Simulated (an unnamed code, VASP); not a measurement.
Two plane-wave programs on Mo6CO

Contents of INCAR:

```
SYSTEM = Mo6CO
ALGO = Normal
DIPOL = 0.5 0.5 0.328
EDIFF = 1E-6
ENCUT = 520
GGA = PE
IDIPOL = 3
ISIF = 2
ISMEAR = 0
LASPH = .TRUE.
LCHARG = .FALSE.
LDIPOL = .TRUE.
LREAL = .FALSE.
LWAVE = .FALSE.
NBANDS = 57
NELM = 60
PREC = Accurate
SIGMA = 0.1
```

KPOINTS

```
k-points
0
G
  6 6 1
  0 0 0
```

POSCAR

```
Mo6CO
1.0
    4.4695355114      0.0000000000      0.0000000000
   -2.2347677557      3.8707312960      0.0000000000
    0.0000000000      0.0000000000     22.2594351375
Mo C O
6 1 1
Direct
    0.6666666667      0.3333333333      0.1796990793
    0.3333333333      0.6666666667      0.2206857490
    0.0000000000      0.0000000000      0.2616724188
    0.6666666667      0.3333333333      0.2990140341
    0.3333333333      0.6666666667      0.3355214634
    0.0000000000      0.0000000000      0.3710532224
    0.1666666667      0.3333333333      0.4537147989
    0.1666666667      0.3333333333      0.5058275319
```

Input for the unnamed code:

```yaml
crystal:
  lattice:
    - [4.4695355114, 0.0, 0.0]
    - [-2.2347677557, 3.870731296, 0.0]
    - [0.0, 0.0, 22.2594351375]
  atoms:
    - { symbol: Mo, position: [0.6666666667, 0.3333333333, 0.1796990793] }
    - { symbol: Mo, position: [0.3333333333, 0.6666666667, 0.220685749] }
    - { symbol: Mo, position: [0.0, 0.0, 0.2616724188] }
    - { symbol: Mo, position: [0.6666666667, 0.3333333333, 0.2990140341] }
    - { symbol: Mo, position: [0.3333333333, 0.6666666667, 0.3355214634] }
    - { symbol: Mo, position: [0.0, 0.0, 0.3710532224] }
    - { symbol: C, position: [0.1666666667, 0.3333333333, 0.4537147989] }
    - { symbol: O, position: [0.1666666667, 0.3333333333, 0.5058275319] }
basis:
  ecutwfc: 420
kpoints:
  mp_grid: { grid: [6, 6, 1] }
hamiltonian:
  xc: pbe
scf:
  occupations: { method: gaussian, width: 0.1 }
output:
  forces: true
  eigenvalues: true
efield:
  axis: 3
  dipole_correction: true
  ramp_width: 0.04
```

Alike in both runs: task single point; functional PBE; k mesh 6 × 6 × 1; occupations gaussian, width 0.1 eV; no spin polarisation.

```csv
,VASP,unnamed code
version,VASP 6.6.1,unnamed code
potentials or method,"VASP PAW PBE potentials, release 64 (Mo_sv, C, O)","scalar-relativistic, plane waves, PAW"
plane-wave cutoff (eV),520,420
valence electrons in the cell,94,94
```

|  | VASP | unnamed code | unnamed code less VASP |
| --- | --- | --- | --- |
| gap on the k mesh at the Fermi level (eV) | none | none | - |
| rms of the force components (eV/Å) | 0.780 | 0.728 | -0.0525 |

Atom by atom the forces differ by 0.229 eV/Å (rms over components). A gap of «none» marks a metal or a gap that the smearing closes.

Noted on VASP's run: the standard files for N, O and F lose accuracy on very short bonds.

How long it took:

- unnamed code: 4.1 s of wall time on 2 threads of an AMD EPYC 9R45 (Zen 5), started by `dft run input.yaml --threads 2 --pin off --max-ram 6144MiB --backend cpu --events-out ev --progress --plain --runs-dir out`.

Each run was timed once on a host shared with other jobs, which can slow it. A run may also have computed things that aren't shown. The unnamed code was a development build. These times show the scale of the cost.
